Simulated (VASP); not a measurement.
Set up this calculation in VASP 6.6.1, as the native input.

* Task: single point
* Functional: PBE
* Potentials or basis: VASP PAW PBE potentials, release 64 (Rb_sv, Zr_sv, H)
* Cutoff: 500 eV
* k mesh: 3 × 2 × 3
* Occupations: gaussian, width 0.15 eV
* Spin: no spin polarisation
* Dipole correction: no
* Further INCAR settings: ALGO = Normal; EDIFF = 1e-06; NBANDS = 26

The structure of Rb2ZrH4 lies in POSCAR:

```
Rb2ZrH4
1.0
    4.0677727341      0.0000000000      0.0334605133
    0.0000000000     11.3644724437      0.0000000000
   -1.8401485587      0.0000000000      3.6288172622
Rb Zr H
2 1 4
Direct
    0.5000000000      0.3015454766      0.5000000000
    0.5000000000      0.6984545234      0.5000000000
    0.0000000000      0.0000000000      0.0000000000
    0.0000000000      0.0000000000      0.5000000000
    0.5000000000      0.9580330341      0.5000000000
    0.5000000000      0.0419669659      0.5000000000
    0.5000000000      0.0000000000      0.0000000000
```

The cell was generated, and may not be a known phase.

The input as run:

INCAR

```
SYSTEM = Rb2ZrH4
PREC     = Accurate       ! precision mode
ENCUT    = 500            ! plane-wave cutoff, eV
EDIFF    = 1E-6           ! SCF threshold, eV
ISMEAR   = 0              ! smearing method
SIGMA    = 0.15           ! smearing width, eV
LREAL    = .False.        ! projectors in reciprocal space
LASPH    = .True.         ! aspherical terms in the spheres
NELM     = 120            ! most SCF steps
ALGO     = Normal         ! electronic algorithm
ISIF     = 2              ! what is computed and relaxed
LWAVE    = .False.        ! write WAVECAR
LCHARG   = .False.        ! write CHGCAR
GGA      = PE             ! functional
NBANDS   = 26             ! bands
GGA_COMPAT= .False.
```

KPOINTS

```
Automatic mesh
0
Gamma
  3 2 3
  0 0 0
```

Potentials or basis: VASP PAW PBE potentials, release 64 (Rb_sv, Zr_sv, H).

Run with:

```console
$ cat potpaw_PBE.64/Rb_sv/POTCAR potpaw_PBE.64/Zr_sv/POTCAR potpaw_PBE.64/H/POTCAR > POTCAR
$ mpirun -np 1 vasp_std > vasp.out
```

It gave:

```json
{"Pressure": "-0.1 GPa", "Largest force": "0.068 eV/Å", "Band gap on the k mesh": "zero (bands 17 and 18 overlap by 0.32 eV)"}
```

Caveat: the k points lie up to 0.57 Å⁻¹ apart.

It took 48 s on 1 thread of Intel Xeon 8481C, with other jobs on the host, peak memory 0.27 GiB.
